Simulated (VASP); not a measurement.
# GeW (zincblende type) (F-43m) in VASP: notebook, part 2 of 2

VASP 6.6.1. Earlier steps stand in the parts before.

## Step 3: Single point, PBE

INCAR reads:

```
SYSTEM = GeW
PREC = Accurate ; ENCUT = 500
EDIFF = 1E-6 ; ISMEAR = -1
SIGMA = 0.08 ; LREAL = .False.
LASPH = .True. ; NELM = 120
ALGO = Normal ; ISIF = 2
LWAVE = .False. ; LCHARG = .True.
GGA = PE ; LELF = .True.
LVHAR = .True. ; NBANDS = 21
GGA_COMPAT = .False.
```

KPOINTS reads:

```
Automatic mesh
0
Gamma
  12 12 12
  0 0 0
```

POSCAR reads:

```
GeW
1.0
    0.0000000000      2.4714338683      2.4714338683
    2.4714338683      0.0000000000      2.4714338683
    2.4714338683      2.4714338683      0.0000000000
W Ge
1 1
Direct
    0.0000000000      0.0000000000      0.0000000000
    0.2500000000      0.2500000000      0.2500000000
```

Potentials or basis: VASP PAW PBE potentials, release 64 (W_sv, Ge_d).

The run is started by

```console
$ cat potpaw_PBE.64/W_sv/POTCAR potpaw_PBE.64/Ge_d/POTCAR > POTCAR
$ mpirun -np 1 vasp_std > vasp.out
```

OUTCAR:

```text
SYSTEM = GeW
   PREC = Accurate
   ENCUT = 500
   EDIFF = 1E-6
   ISMEAR = -1
   LREAL = .False.
   LASPH = .True.
   NELM = 120
   ISIF = 2
   GGA = PE

 ion  position               nearest neighbor table
   1  0.000  0.000  0.000-   2 2.14   2 2.14   2 2.14   2 2.14
   2  0.250  0.250  0.250-   1 2.14   1 2.14   1 2.14   1 2.14

  LATTYP: Found a face centered cubic cell.
 ALAT       =     4.9428677366

  Lattice vectors:

 A1 = (   0.0000000000,   2.4714338683,   2.4714338683)
 A2 = (   2.4714338683,   0.0000000000,   2.4714338683)
 A3 = (   2.4714338683,   2.4714338683,   0.0000000000)

Analysis of symmetry for initial positions (statically):
=====================================================================
 Subroutine PRICEL returns:
 Original cell was already a primitive cell.

 Routine SETGRP: Setting up the symmetry group for a
 face centered cubic supercell.

 Subroutine GETGRP returns: Found 24 space group operations
 (whereof 24 operations were pure point group operations)
 out of a pool of 48 trial point group operations.

The static configuration has the point symmetry T_d .

Analysis of symmetry for dynamics (positions and initial velocities):
=====================================================================
 Subroutine PRICEL returns:
 Original cell was already a primitive cell.

 Routine SETGRP: Setting up the symmetry group for a
 face centered cubic supercell.

 Subroutine GETGRP returns: Found 24 space group operations
 (whereof 24 operations were pure point group operations)
 out of a pool of 48 trial point group operations.

The dynamic configuration has the point symmetry T_d .

 Subroutine INISYM returns: Found 24 space group operations
 (whereof 24 operations are pure point group operations),
 and found     1 'primitive' translations

----------------------------------------------------------------------------------------

                                     Primitive cell

  volume of cell :      30.1910

  direct lattice vectors                    reciprocal lattice vectors
     0.000000000  2.471433868  2.471433868    -0.202311705  0.202311705  0.202311705
     2.471433868  0.000000000  2.471433868     0.202311705 -0.202311705  0.202311705
     2.471433868  2.471433868  0.000000000     0.202311705  0.202311705 -0.202311705

  length of vectors
     3.495135295  3.495135295  3.495135295     0.350414152  0.350414152  0.350414152

  position of ions in fractional coordinates (direct lattice)
     0.000000000  0.000000000  0.000000000
     0.250000000  0.250000000  0.250000000

  ion indices of the primitive-cell ions
   primitive index   ion index
                 1           1
                 2           2

----------------------------------------------------------------------------------------

 KPOINTS: Automatic mesh

Automatic generation of k-mesh.
 Grid dimensions read from file:
 generate k-points for:   12   12   12

 Generating k-lattice:

  Cartesian coordinates                     Fractional coordinates (reciprocal lattice)
    -0.016859309  0.016859309  0.016859309     0.083333333  0.000000000  0.000000000
     0.016859309 -0.016859309  0.016859309     0.000000000  0.083333333  0.000000000
     0.016859309  0.016859309 -0.016859309     0.000000000  0.000000000  0.083333333

  Length of vectors
     0.029201179  0.029201179  0.029201179

  Shift w.r.t. Gamma in fractional coordinates (k-lattice)
     0.000000000  0.000000000  0.000000000

 Subroutine IBZKPT returns following result:
 ===========================================

 Found     72 irreducible k-points:

 Following reciprocal coordinates:
            Coordinates               Weight
  0.000000  0.000000  0.000000      1.000000
  0.083333  0.000000  0.000000      8.000000
  0.166667  0.000000  0.000000      8.000000
  0.250000  0.000000  0.000000      8.000000
  0.333333  0.000000  0.000000      8.000000
  0.416667  0.000000  0.000000      8.000000
[... 16 lines left out ...]
  0.500000  0.166667  0.000000     24.000000
 -0.416667  0.166667  0.000000     24.000000
 [... further k-points ...]
   k-points           NKPTS =     72   k-points in BZ     NKDIM =     72   number of bands    NBANDS=     21
   number of dos      NEDOS =    301   number of ions     NIONS =      2
   total plane-waves  NPLWV =  21952
   dimension x,y,z NGX =    28 NGY =   28 NGZ =   28
   dimension x,y,z NGXF=    56 NGYF=   56 NGZF=   56
   ions per type =               1   1
   NGX,Y,Z   is equivalent  to a cutoff of  13.32, 13.32, 13.32 a.u.
   NGXF,Y,Z  is equivalent  to a cutoff of  26.64, 26.64, 26.64 a.u.
 SYSTEM =  GeW
   PREC   = accura    normal or accurate (medium, high low for compatibility)
   ISTART =      0    job   : 0-new  1-cont  2-samecut
   ICHARG =      2    charge: 1-file 2-atom 10-const
   ISPIN  =      1    spin polarized calculation?
   LNONCOLLINEAR =      F non collinear calculations
   LSORBIT =      F    spin-orbit coupling
   LASPH  =      T    aspherical Exc in radial PAW
   ENCUT  =  500.0 eV  36.75 Ry    6.06 a.u.   6.37  6.37  6.37*2*pi/ulx,y,z
   NELM   =    120;   NELMIN=  2; NELMDL= -5     # of ELM steps
   EDIFF  = 0.1E-05   stopping-criterion for ELM
   LREAL  =      F    real-space projection
   EDIFFG = 0.1E-04   stopping-criterion for IOM
   NSW    =      0    number of steps for IOM
   IBRION =     -1    ionic relax: 0-MD 1-quasi-New 2-CG
   NFREE  =      0    steps in history (QN), initial steepest desc. (CG)
   ISIF   =      2    stress and relaxation
   ISYM   =      2    0-nonsym 1-usesym 2-fastsym
   POTIM  = 0.5000    time-step for ionic-motion
   TEBEG  =    0.0;   TEEND  =   0.0 temperature during run
   PSTRESS=    0.0 pullay stress
   NELECT =      28.0000    total number of electrons
   NUPDOWN=      -1.0000    fix difference up-down
   EMIN   =  10.00;   EMAX   =-10.00  energy-range for DOS
   EFERMI =   0.00;   METHOD = LEGACY
   ISMEAR =    -1;   SIGMA  =   0.08  broadening in eV -4-tet -1-fermi 0-gaus
   EFERMI_NEDOS =   21; number of points for ismear=-14 and -15
   IALGO  =     38    algorithm
   IMIX   =      4    mixing-type and parameters
     AMIX     =   0.40;   BMIX     =  1.00
     AMIX_MAG =   1.60;   BMIX_MAG =  1.00
  volume/ion in A,a.u.               =      15.10       101.87
  Fermi-wavevector in a.u.,A,eV,Ry     =   1.596499  3.016945 34.678631  2.548807
  Thomas-Fermi vector in A             =   2.694252
   LORBIT       =      0    0 simple, 1 ext, 2 COOP (PROOUT), +10 PAW based schemes
   GGA     = PE    functional components
   LHFCALC =     F    Hartree Fock is set to
   AEXX    =    0.0000 exact exchange contribution
   IVDW    =     0    specifies the selected vdW correction
   LEPSILON=     F    determine dielectric tensor
   LRPA    =     F    only Hartree local field effects (RPA)
 non-spin polarized calculation
  energy-cutoff  :      500.00
  volume of cell :       30.19
 maximum number of plane-waves:       779
 NGX is ok and might be reduce to    28

 number of electron      28.0000006 magnetization

 Free energy of the ion-electron system (eV)
  ---------------------------------------------------
  ext. energy  EPLUGINS =         0.00000000
  ---------------------------------------------------
  free energy    TOTEN  =       -10.32504073 eV

  energy without entropy =      -10.30022798  energy(sigma->0) =      -10.31263436

 E-fermi :   9.9115     XC(G=0): -12.8433

 val. band max:        9.9098317867   @ k =   0.4167   0.0833   0.0000
 cond. band min:       9.9362338378   @ k =   0.2500   0.1667   0.0833
 fundamental gap:      0.0264020512
 Fermi energy:         9.9114576734

 k-point     1 :       0.0000    0.0000    0.0000
  band No.  band energies     occupation
      1     -63.6852      2.00000
      2     -28.2227      2.00000
      3     -28.2227      2.00000
      4     -28.2227      2.00000
      5     -14.3715      2.00000
      6     -14.3715      2.00000
[... 13 lines left out ...]
     20      24.0183      0.00000
     21      24.1665      0.00000
[... 529 lines left out ...]
 k-point    24 :      -0.4167    0.1667    0.0000
  band No.  band energies     occupation
      1     -63.6769      2.00000
      2     -28.3666      2.00000
      3     -28.2688      2.00000
      4     -28.2437      2.00000
      5     -14.4391      2.00000
      6     -14.3966      2.00000
[... 13 lines left out ...]
     20      23.8152      0.00000
     21      24.5320      0.00000

 [... further k-points ...]

------------------------ aborting loop because EDIFF is reached ----------------------------------------

  FORCE on cell =-STRESS in cart. coord.  units (eV):
  Direction    XX          YY          ZZ          XY          YZ          ZX
  --------------------------------------------------------------------------------------
  -------------------------------------------------------------------------------------
  Total       21.1775694     21.1775694     21.1775694      0.0000000      0.0000000      0.0000000
  in kB     1123.8535444   1123.8535444   1123.8535444      0.0000000      0.0000000      0.0000000
  external PRESSURE =    1123.8535444 kB  Pullay stress =       0.0000000 kB

 VOLUME and BASIS-vectors are now :
 -----------------------------------------------------------------------------
  energy-cutoff  :      500.00
  volume of cell :       30.19
      direct lattice vectors                 reciprocal lattice vectors
     0.000000000  2.471433868  2.471433868    -0.202311705  0.202311705  0.202311705
     2.471433868  0.000000000  2.471433868     0.202311705 -0.202311705  0.202311705
     2.471433868  2.471433868  0.000000000     0.202311705  0.202311705 -0.202311705

 POSITION                                       TOTAL-FORCE (eV/Angst)
 -----------------------------------------------------------------------------------
      0.00000      0.00000      0.00000        -0.000000      0.000000      0.000000
      1.23572      1.23572      1.23572         0.000000     -0.000000     -0.000000
 -----------------------------------------------------------------------------------
    total drift:                               -0.000000     -0.000000      0.000000

  FREE ENERGIE OF THE ION-ELECTRON SYSTEM (eV)
  ---------------------------------------------------
  free  energy   TOTEN  =       -10.3250407283 eV

  energy  without entropy=      -10.3002279827  energy(sigma->0) =      -10.31263436
```

OSZICAR:

```text
N       E                     dE             d eps       ncg     rms          rms(c)
DAV:   1     0.220946602897E+03    0.22095E+03   -0.13788E+04  3594   0.315E+03
DAV:   2     0.847638852722E+01   -0.21247E+03   -0.20498E+03  3059   0.598E+02
DAV:   3    -0.105892551683E+02   -0.19066E+02   -0.18798E+02  3452   0.122E+02
DAV:   4    -0.109730292417E+02   -0.38377E+00   -0.38342E+00  3410   0.181E+01
DAV:   5    -0.109777019169E+02   -0.46727E-02   -0.46725E-02  3453   0.233E+00    0.281E+01
DAV:   6    -0.104233642125E+02    0.55434E+00   -0.97804E-01  4205   0.137E+01    0.119E+01
DAV:   7    -0.103356683408E+02    0.87696E-01   -0.10498E-01  3289   0.284E+00    0.341E+00
DAV:   8    -0.103252279457E+02    0.10440E-01   -0.17199E-02  3707   0.206E+00    0.140E-01
DAV:   9    -0.103250415936E+02    0.18635E-03   -0.13581E-03  4000   0.687E-01    0.722E-02
DAV:  10    -0.103250440743E+02   -0.24807E-05   -0.11442E-04  4138   0.123E-01    0.314E-02
DAV:  11    -0.103250402036E+02    0.38707E-05   -0.10009E-05  3676   0.451E-02    0.813E-03
DAV:  12    -0.103250407283E+02   -0.52463E-06   -0.94927E-07  2317   0.177E-02
   1 F= -.10325041E+02 E0= -.10312634E+02  d E =-.248127E-01
```

stdout:

```text
POSCAR found type information on POSCAR W Ge
 POSCAR found :  2 types and       2 ions
 scaLAPACK will be used
 LDA part: xc-table for (Slater+PW92), standard interpolation
 POSCAR, INCAR and KPOINTS ok, starting setup
 FFT: planning ... GRIDC
 FFT: planning ... GRID_SOFT
 FFT: planning ... GRID
 WAVECAR not read
 entering main loop
```

Run time: 70 s. Hardware: 1 thread of Intel Xeon 8481C, shared host; peak memory 0.18 GiB.

What came out:

```
Free energy            : -10.3250 eV
Pressure               : 112.4 GPa
Band gap on the k mesh : zero (bands 14 and 15 overlap by 1.01 eV)
```

Caveat: the cell stands under pressure; spin-orbit coupling is left out, which moves the levels of the heavy elements.

The gap in the log of VASP goes by the Fermi energy; the results here count the filled bands.